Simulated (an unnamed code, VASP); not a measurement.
## KI in VASP and in the unnamed code

INCAR

```
SYSTEM = KI
PREC = Accurate ; ENCUT = 520
EDIFF = 1E-6 ; ISMEAR = 0
SIGMA = 0.05 ; LREAL = .FALSE.
LASPH = .TRUE. ; NELM = 100
ALGO = Normal ; ISIF = 2
LWAVE = .FALSE. ; LCHARG = .TRUE.
GGA = PE ; LELF = .TRUE.
LVHAR = .TRUE. ; NBANDS = 24
```

File KPOINTS:

```
Automatic mesh
0
G
  8 8 4
  0 0 0
```

The input POSCAR:

```
KI
1.0
    2.6093944460     -4.4190482199      0.0000000000
    2.6093944460      4.4190482199      0.0000000000
    0.0000000000      0.0000000000      9.0106274413
K I
2 2
Direct
    0.5000000000      0.5000000000      0.5000000000
    0.5000000000      0.5000000000      0.0000000000
    0.8402300000      0.1597700000      0.2500000000
    0.1597700000      0.8402300000      0.7500000000
```

Input for the unnamed code:

```yaml
crystal:
  lattice:
    - [2.609394446, -4.4190482199, 0.0]
    - [2.609394446, 4.4190482199, 0.0]
    - [0.0, 0.0, 9.0106274413]
  atoms:
    - { symbol: K, position: [0.5, 0.5, 0.5] }
    - { symbol: K, position: [0.5, 0.5, 0.0] }
    - { symbol: I, position: [0.84023, 0.15977, 0.25] }
    - { symbol: I, position: [0.15977, 0.84023, 0.75] }
basis:
  ecutwfc: 420
  fft_grid_basis: typed
kpoints:
  mp_grid: { grid: [8, 8, 4] }
hamiltonian:
  xc: pbe
  pseudopotentials: { kind: paw }
scf:
  occupations: { method: gaussian, width: 0.05 }
output:
  forces: true
  stress: true
  eigenvalues: true
  bader: true
  write_density: true
  volumetric_format: npy
  elf: true
```

Alike in both runs: task single point; functional PBE; k mesh 8 × 8 × 4; occupations gaussian, width 0.05 eV; no spin polarisation.

```csv
,VASP,unnamed code
version,VASP 6.6.1,unnamed code
potentials or method,"VASP PAW PBE potentials, release 64 (K_sv, I)","scalar-relativistic, plane waves, PAW"
plane-wave cutoff (eV),520,420
valence electrons in the cell,32,52
```

|  | VASP | unnamed code | unnamed code less VASP |
| --- | --- | --- | --- |
| gap on the k mesh at the Fermi level (eV) | 3.52 | 3.52 | +0.002 |
| pressure (GPa) | -0.9 | -0.9 | -0.01 |
| traceless stress, the component that is largest in VASP (GPa) | 0.09 | 0.10 | +0.001 |
| rms of the force components (eV/Å) | 0.011 | 0.011 | 0.0000 |

Atom by atom the forces differ by 0.000 eV/Å (rms over components). VASP's potentials hold 32 valence electrons a cell and the unnamed code's 52, so a difference there can come from the potentials and not from the codes.

Neither program's run includes spin-orbit coupling.

Time and hardware:

- unnamed code: 71 s of wall time on 1 thread of an Arm Neoverse N1, started by `dft run input.yaml --threads 1 --pin off --max-ram 2560MiB --backend cpu --events-out ev --progress --plain --runs-dir out`.

Each time is that of a single run on a shared host, so it is rough. A run may also have computed things that aren't shown. The unnamed code was a development build.
